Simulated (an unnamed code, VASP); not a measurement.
# One calculation of HC8Cl, two programs

File INCAR:

```
SYSTEM = HC8Cl
PREC     = Accurate       ! precision mode
ENCUT    = 520            ! plane-wave cutoff, eV
EDIFF    = 1E-6           ! SCF threshold, eV
ISMEAR   = 0              ! smearing method
SIGMA    = 0.1            ! smearing width, eV
LREAL    = .False.        ! projectors in reciprocal space
LASPH    = .True.         ! aspherical terms in the spheres
NELM     = 120            ! most SCF steps
ALGO     = Normal         ! electronic algorithm
ISIF     = 2              ! what is computed and relaxed
LWAVE    = .False.        ! write WAVECAR
LCHARG   = .False.        ! write CHGCAR
LDIPOL   = .True.       
IDIPOL   = 3            
DIPOL    = 0.5 0.5 0.238
GGA      = PE             ! functional
IVDW     = 12             ! dispersion correction
NBANDS   = 31             ! bands
GGA_COMPAT= .False.      
NELMDL   = -8
```

File KPOINTS:

```
regular mesh
0
Gamma
  6 6 1
  0 0 0
```

Contents of POSCAR:

```
HC8Cl
1.0
    4.9314011751      0.0000000000      0.0000000000
   -2.4657005876      4.2707186939      0.0000000000
    0.0000000000      0.0000000000     18.0000000000
C Cl H
8 1 1
Direct
    0.1666666667      0.3333333333      0.2222222222
    0.1666666667      0.8333333333      0.2222222222
    0.6666666667      0.3333333333      0.2222222222
    0.6666666667      0.8333333333      0.2222222222
    0.3333333333      0.1666666667      0.2222222222
    0.3333333333      0.6666666667      0.2222222222
    0.8333333333      0.1666666667      0.2222222222
    0.8333333333      0.6666666667      0.2222222222
   -0.0626799145      0.3333333333      0.3022222222
    0.3960132479      0.3333333333      0.3022222222
```

Input for the unnamed code:

```yaml
crystal:
  lattice:
    - [4.9314011751, 0.0, 0.0]
    - [-2.4657005876, 4.2707186939, 0.0]
    - [0.0, 0.0, 18.0]
  atoms:
    - { symbol: C, position: [0.1666666667, 0.3333333333, 0.2222222222] }
    - { symbol: C, position: [0.1666666667, 0.8333333333, 0.2222222222] }
    - { symbol: C, position: [0.6666666667, 0.3333333333, 0.2222222222] }
    - { symbol: C, position: [0.6666666667, 0.8333333333, 0.2222222222] }
    - { symbol: C, position: [0.3333333333, 0.1666666667, 0.2222222222] }
    - { symbol: C, position: [0.3333333333, 0.6666666667, 0.2222222222] }
    - { symbol: C, position: [0.8333333333, 0.1666666667, 0.2222222222] }
    - { symbol: C, position: [0.8333333333, 0.6666666667, 0.2222222222] }
    - { symbol: Cl, position: [-0.0626799145, 0.3333333333, 0.3022222222] }
    - { symbol: H, position: [0.3960132479, 0.3333333333, 0.3022222222] }
basis:
  ecutwfc: 420
kpoints:
  mp_grid: { grid: [6, 6, 1] }
hamiltonian:
  xc: pbe
  pseudopotentials: { kind: paw, paw: { folder: soft_1 } }
  dispersion: d3bj
scf:
  occupations: { method: gaussian, width: 0.1 }
output:
  forces: true
  eigenvalues: true
efield:
  axis: 3
  dipole_correction: true
  ramp_width: 0.04
```

Alike in both runs: task single point; functional PBE; dispersion D3(BJ); k mesh 6 × 6 × 1; occupations gaussian, width 0.1 eV; no spin polarisation.

|  | VASP | unnamed code |
| --- | --- | --- |
| version | VASP 6.6.1 | unnamed code |
| potentials or method | VASP PAW PBE potentials, release 64 (C, Cl, H), cutoff 520 eV | scalar-relativistic, plane waves, PAW |
| valence electrons in the cell | 40 | 40 |

The unnamed code gave:

```
gap on the k mesh at the Fermi level (eV) : 0.06
least direct gap on the mesh (eV)         : 0.35
rms of the force components (eV/Å)        : 3.763
```

Question: Estimate VASP's values.

Answer: gap on the k mesh at the Fermi level (eV): 0.07; least direct gap on the mesh (eV): 0.35; rms of the force components (eV/Å): 3.710.

Atom by atom the forces differ by 0.064 eV/Å (rms over components).

Time and hardware:

- unnamed code: 24 s of wall time on 1 thread of an Arm Neoverse V1, started by `dft run input.yaml --threads 1 --pin off --max-ram 3072MiB --backend cpu --events-out ev --progress --plain --runs-dir out`.

Each run was timed once on a host shared with other jobs, which can slow it. A run may also have computed things that aren't shown. The unnamed code was a development build.
